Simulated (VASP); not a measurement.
# ScIn3N2: relaxation of cell and atoms with PBE

ScIn3N2:

```
Sc In N
1.0
     3.30037    0.00000    0.00000
    -1.65019    2.85820    0.00000
     0.00000    0.00000   11.30607
Sc In N
1 3 2
Direct
  0.00000 0.00000 0.00000
  0.66667 0.33333 0.23468
  0.33333 0.66667 0.76532
  0.00000 0.00000 0.50000
  0.66667 0.33333 0.89160
  0.33333 0.66667 0.10840
```

```yaml
Program: VASP 6.6.1
Task: relaxation of cell and atoms
Functional: PBE
Potentials_or_basis: VASP PAW PBE potentials, release 64 (Sc_sv, In_d, N)
Cutoff: 600 eV
k_mesh: 12 × 12 × 4
Occupations: gaussian, width 0.1 eV
Spin: no spin polarisation
Dipole_correction: no
Further_INCAR_settings: ALGO = Normal; EDIFF = 1e-06; IBRION = 2; EDIFFG = -0.01; NSW = 100; ISIF = 3
```

* Relaxed volume: 17.87 Å³/atom
* Relaxed cell: a = 3.308 Å, b = 3.308 Å, c = 11.318 Å, α = 90.00°, β = 90.00°, γ = 120.00°
* Space group after relaxing (to 0.1 Å): P-3m1 (No. 164)
* Energy gained by relaxing: 0.2 meV/atom
* Ionic steps: 5
* Pressure after relaxing: 0.0 GPa
* Largest force after relaxing: 0.005 eV/Å
* Band gap on the k mesh: zero (bands 30 and 31 overlap by 0.32 eV)

Forces on the atoms (eV/Å):
```
Sc   0.000  0.000  0.000
In   0.000  0.000  0.005
In   0.000  0.000 -0.005
In   0.000  0.000  0.000
N    0.000  0.000 -0.005
N    0.000  0.000  0.005
```

The path:
```
step  energy change (eV)  largest force (eV/Å)  pressure (GPa)  volume (Å³)
   1              0.0000                0.0695            0.49       106.65
   2             -0.0010                0.0257           -0.20       107.50
   3             -0.0011                0.0268           -0.05       107.28
   4             -0.0011                0.0273           -0.03       107.26
   5             -0.0012                0.0053            0.00       107.23
```

Final structure:
```
Sc In N
1.0
     3.30763    0.00000    0.00000
    -1.65382    2.86449    0.00000
     0.00000    0.00000   11.31778
Sc In N
1 3 2
Direct
  0.00000 0.00000 0.00000
  0.66667 0.33333 0.23461
  0.33333 0.66667 0.76539
  0.00000 0.00000 0.50000
  0.66667 0.33333 0.89126
  0.33333 0.66667 0.10874
```

Levels at points of the mesh, in eV from the Fermi level:
```
           k point  band 27  band 28  band 29  band 30  band 31  band 32  band 33  band 34
(0.00, 0.00, 0.00)    -1.88    -1.82    -0.82    -0.82     2.31     2.65     2.71     2.71
(0.50, 0.00, 0.00)    -2.66    -2.14    -1.83    -0.61    -0.28     1.69     1.81     2.26
(0.00, 0.00, 0.50)    -2.54    -0.82    -0.82    -0.08     1.15     2.71     2.71     2.93
(0.50, 0.00, 0.50)    -2.66    -2.61    -1.83    -0.34     0.22     1.41     1.68     1.92
```

Wall time 18 min on 1 thread of Intel Xeon 8259CL, with other jobs on the host, peak memory 0.47 GiB.

Caveat: spin-orbit coupling is left out, which moves the levels of the heavy elements.
